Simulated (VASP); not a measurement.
# As in VASP: single point with r2SCAN

Aim: the single point of As with r2SCAN.

Everything below comes from runs of VASP 6.6.1. Logs are shortened: lines on timing, memory, paths and dates and some standing lists are left out, and cuts for length are marked.

### Step 1. The cell of the first run

The cell holds a sheet with vacuum, 2 atoms: a = 3.519 Å, b = 3.519 Å, c = 17.396 Å, α = 90.00°, β = 90.00°, γ = 120.00°.

### Step 2. Single point, r2SCAN

POSCAR reads:

```
As
1.0
    3.5185784140      0.0000000000      0.0000000000
   -1.7592892070      3.0471782917      0.0000000000
    0.0000000000      0.0000000000     17.3956058758
As
2
Direct
    0.3333333333      0.6666666667      0.4598862527
    0.6666666667      0.3333333333      0.5401137473
```

INCAR.step1 reads:

```
SYSTEM = As
ALGO     = Normal         ! electronic algorithm
DIPOL    = 0.5 0.5 0.500
EDIFF    = 1E-5           ! SCF threshold, eV
ENCUT    = 440            ! plane-wave cutoff, eV
GGA      = PE             ! functional
GGA_COMPAT= .False.      
IDIPOL   = 3            
ISMEAR   = 0              ! smearing method
LASPH    = .True.         ! aspherical terms in the spheres
LCHARG   = .False.        ! write CHGCAR
LDIPOL   = .True.       
LREAL    = .False.        ! projectors in reciprocal space
LWAVE    = .True.         ! write WAVECAR
NBANDS   = 12             ! bands
NELM     = 120            ! most SCF steps
NELMDL   = -8           
PREC     = Accurate       ! precision mode
SIGMA    = 0.03           ! smearing width, eV
```

INCAR.step2 reads:

```
SYSTEM = As
ALGO     = Normal         ! electronic algorithm
DIPOL    = 0.5 0.5 0.500
EDIFF    = 1E-6           ! SCF threshold, eV
ENCUT    = 440            ! plane-wave cutoff, eV
GGA_COMPAT= .False.      
IDIPOL   = 3            
ISIF     = 2              ! what is computed and relaxed
ISMEAR   = 0              ! smearing method
ISTART   = 1            
LASPH    = .True.         ! aspherical terms in the spheres
LCHARG   = .False.        ! write CHGCAR
LDIPOL   = .True.       
LMIXTAU  = .True.       
LREAL    = .False.        ! projectors in reciprocal space
LWAVE    = .False.        ! write WAVECAR
METAGGA  = R2SCAN         ! meta-GGA
NBANDS   = 12             ! bands
NELM     = 120            ! most SCF steps
PREC     = Accurate       ! precision mode
SIGMA    = 0.03           ! smearing width, eV
```

KPOINTS reads:

```
k-points
0
Gamma
  12 12 1
  0 0 0
```

Potentials or basis: VASP PAW PBE potentials, release 64 (As).

The run is started by

```bash
> cat potpaw_PBE.64/As/POTCAR > POTCAR
> cp INCAR.step1 INCAR
> mpirun -np 1 vasp_std > vasp.out
> cp INCAR.step2 INCAR
> mpirun -np 1 vasp_std > vasp.out
```

OUTCAR:

```text
SYSTEM = As
   EDIFF = 1E-6
   ENCUT = 440
   ISIF = 2
   ISMEAR = 0
   ISTART = 1
   LASPH = .True.
   LREAL = .False.
   METAGGA = R2SCAN
   NELM = 120
   PREC = Accurate

 ion  position               nearest neighbor table
   1  0.333  0.667  0.460-   2 2.46   2 2.46   2 2.46
   2  0.667  0.333  0.540-   1 2.46   1 2.46   1 2.46

  LATTYP: Found a hexagonal cell.
 ALAT       =     3.5185784140
 C/A-ratio  =     4.9439301414

  Lattice vectors:

 A1 = (   3.5185784140,   0.0000000000,   0.0000000000)
 A2 = (  -1.7592892070,   3.0471782917,   0.0000000000)
 A3 = (   0.0000000000,   0.0000000000,  17.3956058758)

Analysis of symmetry for initial positions (statically):
=====================================================================
 Subroutine PRICEL returns:
 Original cell was already a primitive cell.

 Routine SETGRP: Setting up the symmetry group for a
 hexagonal supercell.

 Subroutine GETGRP returns: Found 12 space group operations
 (whereof 12 operations were pure point group operations)
 out of a pool of 24 trial point group operations.

The static configuration has the point symmetry D_3d.

Analysis of symmetry for dynamics (positions and initial velocities):
=====================================================================
 Subroutine PRICEL returns:
 Original cell was already a primitive cell.

 Routine SETGRP: Setting up the symmetry group for a
 hexagonal supercell.

 Subroutine GETGRP returns: Found 12 space group operations
 (whereof 12 operations were pure point group operations)
 out of a pool of 24 trial point group operations.

The dynamic configuration has the point symmetry D_3d.

 Subroutine INISYM returns: Found 12 space group operations
 (whereof 12 operations are pure point group operations),
 and found     1 'primitive' translations

----------------------------------------------------------------------------------------

                                     Primitive cell

  volume of cell :     186.5111

  direct lattice vectors                    reciprocal lattice vectors
     3.518578414  0.000000000  0.000000000     0.284205688  0.164086231  0.000000000
    -1.759289207  3.047178292  0.000000000     0.000000000  0.328172461  0.000000000
     0.000000000  0.000000000 17.395605876     0.000000000  0.000000000  0.057485782

  length of vectors
     3.518578414  3.518578414 17.395605876     0.328172461  0.328172461  0.057485782

  position of ions in fractional coordinates (direct lattice)
     0.333333333  0.666666667  0.459886253
     0.666666667  0.333333333  0.540113747

  ion indices of the primitive-cell ions
   primitive index   ion index
                 1           1
                 2           2

----------------------------------------------------------------------------------------

 KPOINTS: k-points

Automatic generation of k-mesh.
 Grid dimensions read from file:
 generate k-points for:   12   12    1

 Generating k-lattice:

  Cartesian coordinates                     Fractional coordinates (reciprocal lattice)
     0.023683807  0.013673853  0.000000000     0.083333333 -0.000000000  0.000000000
     0.000000000  0.027347705  0.000000000     0.000000000  0.083333333  0.000000000
     0.000000000  0.000000000  0.057485782     0.000000000  0.000000000  1.000000000

  Length of vectors
     0.027347705  0.027347705  0.057485782

  Shift w.r.t. Gamma in fractional coordinates (k-lattice)
     0.000000000  0.000000000  0.000000000

 Subroutine IBZKPT returns following result:
 ===========================================

 Found     19 irreducible k-points:

 Following reciprocal coordinates:
            Coordinates               Weight
  0.000000  0.000000  0.000000      1.000000
  0.083333  0.000000  0.000000      6.000000
  0.166667  0.000000  0.000000      6.000000
  0.250000 -0.000000  0.000000      6.000000
  0.333333 -0.000000  0.000000      6.000000
  0.416667  0.000000  0.000000      6.000000
[... 11 lines left out ...]
  0.333333  0.250000  0.000000     12.000000
  0.333333  0.333333  0.000000      2.000000
   k-points           NKPTS =     19   k-points in BZ     NKDIM =     19   number of bands    NBANDS=     12
   number of dos      NEDOS =    301   number of ions     NIONS =      2
   total plane-waves  NPLWV =  69120
   dimension x,y,z NGX =    24 NGY =   24 NGZ =  120
   dimension x,y,z NGXF=    48 NGYF=   48 NGZF=  240
   ions per type =               2
   NGX,Y,Z   is equivalent  to a cutoff of  11.34, 11.34, 11.47 a.u.
   NGXF,Y,Z  is equivalent  to a cutoff of  22.68, 22.68, 22.94 a.u.
 SYSTEM =  As
   PREC   = accura    normal or accurate (medium, high low for compatibility)
   ISTART =      1    job   : 0-new  1-cont  2-samecut
   ICHARG =      0    charge: 1-file 2-atom 10-const
   ISPIN  =      1    spin polarized calculation?
   LNONCOLLINEAR =      F non collinear calculations
   LSORBIT =      F    spin-orbit coupling
   LASPH  =      T    aspherical Exc in radial PAW
   ENCUT  =  440.0 eV  32.34 Ry    5.69 a.u.   6.02  6.02 29.75*2*pi/ulx,y,z
   NELM   =    120;   NELMIN=  2; NELMDL=  0     # of ELM steps
   EDIFF  = 0.1E-05   stopping-criterion for ELM
   LREAL  =      F    real-space projection
   EDIFFG = 0.1E-04   stopping-criterion for IOM
   NSW    =      0    number of steps for IOM
   IBRION =     -1    ionic relax: 0-MD 1-quasi-New 2-CG
   NFREE  =      0    steps in history (QN), initial steepest desc. (CG)
   ISIF   =      2    stress and relaxation
   ISYM   =      2    0-nonsym 1-usesym 2-fastsym
   POTIM  = 0.5000    time-step for ionic-motion
   TEBEG  =    0.0;   TEEND  =   0.0 temperature during run
   PSTRESS=    0.0 pullay stress
   NELECT =      10.0000    total number of electrons
   NUPDOWN=      -1.0000    fix difference up-down
   EMIN   =  10.00;   EMAX   =-10.00  energy-range for DOS
   EFERMI =   0.00;   METHOD = LEGACY
   ISMEAR =     0;   SIGMA  =   0.03  broadening in eV -4-tet -1-fermi 0-gaus
   EFERMI_NEDOS =   21; number of points for ismear=-14 and -15
   IALGO  =     38    algorithm
   IMIX   =      4    mixing-type and parameters
     AMIX     =   0.40;   BMIX     =  1.00
     AMIX_MAG =   1.60;   BMIX_MAG =  1.00
  volume/ion in A,a.u.               =      93.26       629.32
  Fermi-wavevector in a.u.,A,eV,Ry     =   0.617315  1.166556  5.184873  0.381077
  Thomas-Fermi vector in A             =   1.675356
   LORBIT       =      0    0 simple, 1 ext, 2 COOP (PROOUT), +10 PAW based schemes
   METAGGA = R2SCAN    functional components
   LHFCALC =     F    Hartree Fock is set to
   AEXX    =    0.0000 exact exchange contribution
   IVDW    =     0    specifies the selected vdW correction
   LEPSILON=     F    determine dielectric tensor
   LRPA    =     F    only Hartree local field effects (RPA)
 non-spin polarized calculation
 Gauss-broadening in eV      SIGMA  =   0.03
  energy-cutoff  :      440.00
  volume of cell :      186.51
 maximum number of plane-waves:      3948
   NGX = 13   NGY = 13   NGZ = 59

 dipolmoment           0.000000      0.000000      0.000000 electrons x Angstroem

 number of electron      10.0000002 magnetization

 dipolmoment           0.000000      0.000000     -0.000000 electrons x Angstroem

 Free energy of the ion-electron system (eV)
  ---------------------------------------------------
  ext. energy  EPLUGINS =         0.00000000
  ---------------------------------------------------
  free energy    TOTEN  =       -29.36891918 eV

  energy without entropy =      -29.36891918  energy(sigma->0) =      -29.36891918

 E-fermi :  -2.9967     XC(G=0):  -2.9771

 val. band max:       -3.1923454225   @ k =   0.0000   0.0000   0.0000
 cond. band min:      -1.4210029727   @ k =   0.3333  -0.0000   0.0000
 fundamental gap:      1.7713424497
 Fermi energy:        -2.9967104806

 k-point     1 :       0.0000    0.0000    0.0000
  band No.  band energies     occupation
      1     -17.7834      2.00000
      2     -10.8382      2.00000
      3      -4.0668      2.00000
      4      -3.1923      2.00000
      5      -3.1923      2.00000
      6      -0.5072      0.00000
      7       0.6074      0.00000
      8       0.6074      0.00000
      9       2.1768      0.00000
     10       2.2181      0.00000
     11       3.3497      0.00000
     12       3.9959      0.00000

 k-point     2 :       0.0833    0.0000    0.0000
  band No.  band energies     occupation
      1     -17.6795      2.00000
      2     -10.8061      2.00000
      3      -4.1358      2.00000
      4      -4.0129      2.00000
      5      -3.4302      2.00000
      6      -0.0361      0.00000
      7       0.6454      0.00000
      8       0.8466      0.00000
      9       2.3221      0.00000
     10       2.3389      0.00000
     11       3.4521      0.00000
     12       4.1175      0.00000

 k-point     3 :       0.1667    0.0000    0.0000
  band No.  band energies     occupation
      1     -17.3708      2.00000
      2     -10.7599      2.00000
      3      -5.6432      2.00000
      4      -3.9532      2.00000
      5      -3.8889      2.00000
      6      -0.6110      0.00000
      7       1.3050      0.00000
      8       1.5394      0.00000
      9       2.6276      0.00000
     10       2.7631      0.00000
     11       3.7461      0.00000
     12       4.4406      0.00000
[... 211 lines left out ...]
 k-point    18 :       0.3333    0.2500    0.0000
  band No.  band energies     occupation
      1     -14.4655      2.00000
      2     -13.0810      2.00000
      3      -7.8361      2.00000
      4      -6.0221      2.00000
      5      -5.0132      2.00000
      6      -0.9200      0.00000
      7       1.1835      0.00000
      8       1.9159      0.00000
      9       5.2262      0.00000
     10       5.8196      0.00000
     11       6.1738      0.00000
     12       6.5219      0.00000

 k-point    19 :       0.3333    0.3333    0.0000
  band No.  band energies     occupation
      1     -13.7517      2.00000
      2     -13.7517      2.00000
      3      -8.1046      2.00000
      4      -5.4911      2.00000
      5      -5.4911      2.00000
      6      -1.1959      0.00000
      7       1.7290      0.00000
      8       1.7290      0.00000
      9       5.5105      0.00000
     10       6.6440      0.00000
     11       6.6440      0.00000
     12       7.3444      0.00000

------------------------ aborting loop because EDIFF is reached ----------------------------------------

 vacuum level on the upper side and lower side of the slab       (xc-potential included)         0.003         0.003

  FORCE on cell =-STRESS in cart. coord.  units (eV):
  Direction    XX          YY          ZZ          XY          YZ          ZX
  --------------------------------------------------------------------------------------
  -------------------------------------------------------------------------------------
  Total        0.7478239      0.7478239     -0.1605631      0.0000000      0.0000000      0.0000000
  in kB        6.4239963      6.4239963     -1.3792777      0.0000000      0.0000000      0.0000000
  external PRESSURE =       3.8229049 kB  Pullay stress =       0.0000000 kB

 VOLUME and BASIS-vectors are now :
 -----------------------------------------------------------------------------
  energy-cutoff  :      440.00
  volume of cell :      186.51
      direct lattice vectors                 reciprocal lattice vectors
     3.518578414  0.000000000  0.000000000     0.284205688  0.164086231  0.000000000
    -1.759289207  3.047178292  0.000000000     0.000000000  0.328172461  0.000000000
     0.000000000  0.000000000 17.395605876     0.000000000  0.000000000  0.057485782

 POSITION                                       TOTAL-FORCE (eV/Angst)
 -----------------------------------------------------------------------------------
     -0.00000      2.03145      8.00000         0.000000      0.000000      0.107973
      1.75929      1.01573      9.39561        -0.000000      0.000000     -0.107973
 -----------------------------------------------------------------------------------
    total drift:                               -0.000000      0.000000      0.000000

  FREE ENERGIE OF THE ION-ELECTRON SYSTEM (eV)
  ---------------------------------------------------
  free  energy   TOTEN  =       -29.3689191847 eV

  energy  without entropy=      -29.3689191847  energy(sigma->0) =      -29.36891918

 vacuum level on the upper side and lower side of the slab         2.262         2.262
```

Wall time 3.4 min (1 thread of Intel Xeon 8481C, shared host); peak memory 0.27 GiB.

What came out:

* Free energy: -29.3689 eV
* Largest force: 0.108 eV/Å
* Band gap on the k mesh: 1.77 eV (least direct gap 2.61 eV)

Forces in eV/Å, atoms in the order of the input:
```
As   0.000  0.000  0.108
As   0.000  0.000 -0.108
```

Levels at points of the mesh, in eV from the valence-band top:
```
           k point  band 2  band 3  band 4  band 5  band 6  band 7  band 8  band 9
(0.00, 0.00, 0.00)   -7.65   -0.87    0.00    0.00    2.69    3.80    3.80    5.37
(0.50, 0.00, 0.00)   -9.68   -3.81   -2.13   -1.87    2.22    3.24    4.85    6.65
```

Caveat: the PAW data sets were made with another functional, which shifts forces and pressure a little.
